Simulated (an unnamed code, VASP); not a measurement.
One calculation of NbSi, two programs

INCAR

```
ALGO     = Normal         # electronic algorithm
EDIFF    = 1E-6           # SCF threshold, eV
ENCUT    = 520            # plane-wave cutoff, eV
GGA      = PE             # functional
ISIF     = 2              # what is computed and relaxed
ISMEAR   = -1             # smearing method
LASPH    = True           # aspherical terms in the spheres
LCHARG   = False          # write CHGCAR
LREAL    = False          # projectors in reciprocal space
LWAVE    = False          # write WAVECAR
NBANDS   = 16             # bands
NELM     = 80             # most SCF steps
PREC     = Accurate       # precision mode
SIGMA    = 0.05           # smearing width, eV
```

The input KPOINTS:

```
k-points
0
Gamma
  14 14 14
```

File POSCAR:

```
NbSi
1.0
    0.0000000000      2.5736511623      2.5736511623
    2.5736511623      0.0000000000      2.5736511623
    2.5736511623      2.5736511623      0.0000000000
Nb Si
1 1
Direct
    0.0000000000      0.0000000000      0.0000000000
    0.5000000000      0.5000000000      0.5000000000
```

Input for the unnamed code:

```yaml
crystal:
  lattice:
    - [0.0, 2.5736511623, 2.5736511623]
    - [2.5736511623, 0.0, 2.5736511623]
    - [2.5736511623, 2.5736511623, 0.0]
  atoms:
    - { symbol: Nb, position: [0.0, 0.0, 0.0] }
    - { symbol: Si, position: [0.5, 0.5, 0.5] }
kpoints:
  mp_grid: { grid: [14, 14, 14] }
scf:
  occupations: { method: fermi_dirac, width: 0.05 }
hamiltonian:
  xc: pbe
  pseudopotentials: { kind: all_electron, lapw: { basis_error: 0.001 } }
output:
  forces: true
  stress: true
  eigenvalues: true
basis:
  ecutwfc: 500
```

Alike in both runs: task single point; functional PBE; k mesh 14 × 14 × 14; occupations fermi-dirac, width 0.05 eV; no spin polarisation.

|  | VASP | unnamed code |
| --- | --- | --- |
| version | VASP 6.6.1 | unnamed code |
| potentials or method | VASP PAW PBE potentials, release 64 (Nb_sv, Si), cutoff 520 eV | all-electron LAPW, scalar-relativistic |

```csv
,VASP,unnamed code,unnamed code less VASP
pressure (GPa),-0.2,0.0,+0.15
```

The unnamed code ran all-electron here, and VASP with PAW potentials.
